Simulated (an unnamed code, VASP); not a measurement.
# One calculation of PtSeO, two programs

The input POSCAR:

```
PtSeO
1.0
    3.4379106361      0.0000000000      0.0000000000
   -1.7189553180      2.9773179468      0.0000000000
    0.0000000000      0.0000000000     29.2963762120
Pt O Se
1 1 1
Direct
    0.0000000000      0.0000000000      0.3114578408
    0.3333333333      0.6666666667      0.3434677103
    0.6666666667      0.3333333333      0.2666901398
```

File INCAR.step1:

```
PREC     = Accurate       # precision mode
ENCUT    = 520            # plane-wave cutoff, eV
ISMEAR   = 0              # smearing method
SIGMA    = 0.01           # smearing width, eV
LREAL    = F              # projectors in reciprocal space
LASPH    = T              # aspherical terms in the spheres
NELM     = 100            # most SCF steps
LDIPOL   = T            
IDIPOL   = 3            
DIPOL    = 0.5 0.5 0.307
NBANDS   = 18             # bands
GGA      = PE             # functional
ALGO     = Normal         # electronic algorithm
EDIFF    = 1E-4           # SCF threshold, eV
LWAVE    = T              # write WAVECAR
LCHARG   = F              # write CHGCAR
```

The input INCAR.step2:

```
PREC     = Accurate       # precision mode
ENCUT    = 520            # plane-wave cutoff, eV
EDIFF    = 1E-6           # SCF threshold, eV
ISMEAR   = 0              # smearing method
SIGMA    = 0.01           # smearing width, eV
LREAL    = F              # projectors in reciprocal space
LASPH    = T              # aspherical terms in the spheres
NELM     = 100            # most SCF steps
ALGO     = Normal         # electronic algorithm
ISIF     = 2              # what is computed and relaxed
LWAVE    = F              # write WAVECAR
LCHARG   = F              # write CHGCAR
LDIPOL   = T            
IDIPOL   = 3            
DIPOL    = 0.5 0.5 0.307
METAGGA  = R2SCAN         # meta-GGA
LMIXTAU  = T            
NBANDS   = 18             # bands
ISTART   = 1
```

Contents of KPOINTS:

```
Automatic mesh
0
Gamma
  12 12 1
```

Input for the unnamed code:

```yaml
crystal:
  lattice:
    - [3.4379106361, 0.0, 0.0]
    - [-1.718955318, 2.9773179468, 0.0]
    - [0.0, 0.0, 29.296376212]
  atoms:
    - { symbol: Pt, position: [0.0, 0.0, 0.3114578408] }
    - { symbol: O, position: [0.3333333333, 0.6666666667, 0.3434677103] }
    - { symbol: Se, position: [0.6666666667, 0.3333333333, 0.2666901398] }
  periodic: [true, true, false]
kpoints:
  mp_grid: { grid: [12, 12, 1] }
  band_path:
    path:
      - [0.0, 0.0, 0.0]
      - [0.5, 0.0, 0.0]
      - [0.3333333333, 0.3333333333, 0.0]
      - [-0.135417, 0.265625, 0.0]
    npoints: 1
hamiltonian:
  xc: r2scan
scf:
  occupations: { method: fixed }
  n_extra_bands: 4
output:
  forces: true
  stress: true
  eigenvalues: true
```

Alike in both runs: task single point; functional r2SCAN; k mesh 12 × 12 × 1; no spin polarisation.

|  | VASP | unnamed code |
| --- | --- | --- |
| version | VASP 6.6.1 | unnamed code |
| potentials or method | VASP PAW PBE potentials, release 64 (Pt, O, Se) | plane waves, PAW |
| plane-wave cutoff (eV) | 520 | 500 |
| occupations | gaussian, width 0.01 eV | fixed |
| valence electrons in the cell | 22 | 40 |

The unnamed code gave:

```
gap on the k mesh at the Fermi level (eV) : 1.02
rms of the force components (eV/Å)        : 0.000
```

**Question.** Estimate VASP's values.

**Answer.** gap on the k mesh at the Fermi level (eV): 1.00; rms of the force components (eV/Å): 0.020.

VASP's potentials were made for PBE, not for r2SCAN. Atom by atom the forces differ by 0.020 eV/Å (rms over components). VASP's potentials hold 22 valence electrons a cell and the unnamed code's 40, so a difference there can come from the potentials and not from the codes.

Neither program's run includes spin-orbit coupling.

Run times:

|  | unnamed code | VASP |
| --- | --- | --- |
| wall time | 21 s | not given |
| run on | 4 threads | 1 core |
| processor | Arm Neoverse N1 | Intel Xeon 8259CL |
| launch command | `dft run input.yaml --threads 4 --pin off --max-ram 5529MiB --backend cpu --events-out ev --progress --plain --runs-dir out` | `mpirun -np 1 vasp_std > vasp.out` |

Each run was timed once on a host shared with other jobs, which can slow it. A time includes anything else that the run computed. The unnamed code was a development build. These times show the scale of the cost.
